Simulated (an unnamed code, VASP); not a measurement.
TiSi2: VASP beside the unnamed code

File INCAR:

```
ALGO = Normal
EDIFF = 1E-6
EDIFFG = -0.005
ENCUT = 600
GGA = PS
IBRION = 2
ISIF = 3
ISMEAR = 0
LASPH = True
LCHARG = False
LREAL = False
LWAVE = False
NELM = 80
NSW = 100
PREC = Accurate
SIGMA = 0.1
```

The input KPOINTS:

```
k-points
0
Gamma
  10 10 10
```

File POSCAR:

```
TiSi2
1.0
    0.0000000000      4.1180000000      4.2615000000
    2.3865000000      0.0000000000      4.2615000000
    2.3865000000      4.1180000000      0.0000000000
Ti Si
2 4
Direct
    0.7500000000      0.7500000000      0.7500000000
    0.5000000000      0.5000000000      0.5000000000
    0.0830000000      0.4170000000      0.0830000000
    0.4170000000      0.0830000000      0.4170000000
    0.1670000000      0.8330000000      0.1670000000
    0.8330000000      0.1670000000      0.8330000000
```

Input for the unnamed code:

```yaml
crystal:
  lattice:
    - [0.0, 4.118, 4.2615]
    - [2.3865, 0.0, 4.2615]
    - [2.3865, 4.118, 0.0]
  atoms:
    - { symbol: Ti, position: [0.75, 0.75, 0.75] }
    - { symbol: Ti, position: [0.5, 0.5, 0.5] }
    - { symbol: Si, position: [0.083, 0.417, 0.083] }
    - { symbol: Si, position: [0.417, 0.083, 0.417] }
    - { symbol: Si, position: [0.167, 0.833, 0.167] }
    - { symbol: Si, position: [0.833, 0.167, 0.833] }
basis:
  ecutwfc: 420
kpoints:
  mp_grid: { grid: [10, 10, 10] }
hamiltonian:
  xc: pbesol
scf:
  occupations: { method: gaussian, width: 0.1 }
output:
  forces: true
  stress: true
  eigenvalues: true
  write_density: true
  write_potential: true
  elf: true
  volumetric_format: npy
relax:
  adjacent_minimum: "off"
  f_tol: 0.005
  max_steps: 80
  cell: { stress_tol: 0.05 }
```

Alike in both runs: task relaxation of cell and atoms; functional PBEsol; k mesh 10 × 10 × 10; occupations gaussian, width 0.1 eV; no spin polarisation.

```csv
,VASP,unnamed code
version,VASP 6.6.1,unnamed code
potentials or method,"VASP PAW PBE potentials, release 64 (Ti_sv, Si)","scalar-relativistic, plane waves, PAW"
plane-wave cutoff (eV),600,420
valence electrons in the cell,40,40
```

|  | VASP | unnamed code | unnamed code less VASP |
| --- | --- | --- | --- |
| gap on the k mesh at the Fermi level, each at its own relaxed structure (eV) | none | none | - |
| relaxed volume (Å³/atom) | 13.80 | 13.79 | -0.010 |
| relaxed length of the cell vector where the two differ most in proportion (Å) | 4.871 | 4.870 | -0.0013 |

VASP's potentials were made for PBE, not for PBEsol. A gap of «none» marks a metal or a gap that the smearing closes.

Run times:

|  | VASP | unnamed code |
| --- | --- | --- |
| wall time | not given | 176 s |
| run on | 1 core | 2 threads |
| processor | Intel Xeon 6975P-C (Granite Rapids) | Intel Xeon at 2.5 GHz (Skylake/Cascade Lake) |
| launch command | `mpirun -np 1 vasp_std > vasp.out` | `dft run input.yaml --threads 2 --pin off --max-ram 5120MiB --backend cpu --events-out ev --progress --plain --runs-dir out` |

Each run was timed once on a host shared with other jobs, which can slow it. The unnamed code's time covers its whole relaxation, of 7 steps. The unnamed code was a development build.
